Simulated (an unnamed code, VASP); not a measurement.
# One calculation of InSe, two programs

```xyz
4
Lattice="3.9659 0.0000 0.0000 -1.9829 3.4346 0.0000 0.0000 0.0000 30.1100" Properties=species:S:1:pos:R:3 pbc="T T T"
Se    1.9829    1.1449    7.6456
Se    1.9829    1.1449   12.9252
In    0.0000    2.2897    8.9131
In    0.0000    2.2897   11.6532
```

Alike in both runs: task single point; functional LDA; k mesh 12 × 12 × 1; occupations gaussian, width 0.04 eV; no spin polarisation.

|  | VASP | unnamed code |
| --- | --- | --- |
| version | VASP 6.6.1 | unnamed code |
| potentials or method | VASP PAW LDA potentials, release 64 (Se, In_d), cutoff 400 eV | scalar-relativistic, plane waves, PAW |
| valence electrons in the cell | 38 | 58 |

|  | VASP | unnamed code | unnamed code less VASP |
| --- | --- | --- | --- |
| gap on the k mesh at the Fermi level (eV) | 1.62 | 1.61 | -0.010 |
| least direct gap on the mesh (eV) | 1.71 | 1.70 | -0.012 |
| rms of the force components (eV/Å) | 0.011 | 0.011 | -0.0001 |

LDA's correlation is that of Perdew and Zunger in VASP and of Perdew and Wang (1992) in the unnamed code. VASP's potentials hold 38 valence electrons a cell and the unnamed code's 58, so a difference there can come from the potentials and not from the codes. The unnamed code's warnings: xc potential rough in thin density.

How long it took:

- unnamed code: 12 s of wall time on 2 threads of an AMD EPYC 7R43 (Zen 3), started by `dft run input.yaml --threads 2 --pin off --max-ram 5120MiB --backend cpu --events-out ev --progress --plain --runs-dir out`.

Each time is that of a single run on a host shared with other jobs, which can slow it. A time includes anything else that the run computed. The unnamed code was a development build. These times show the scale of the cost.
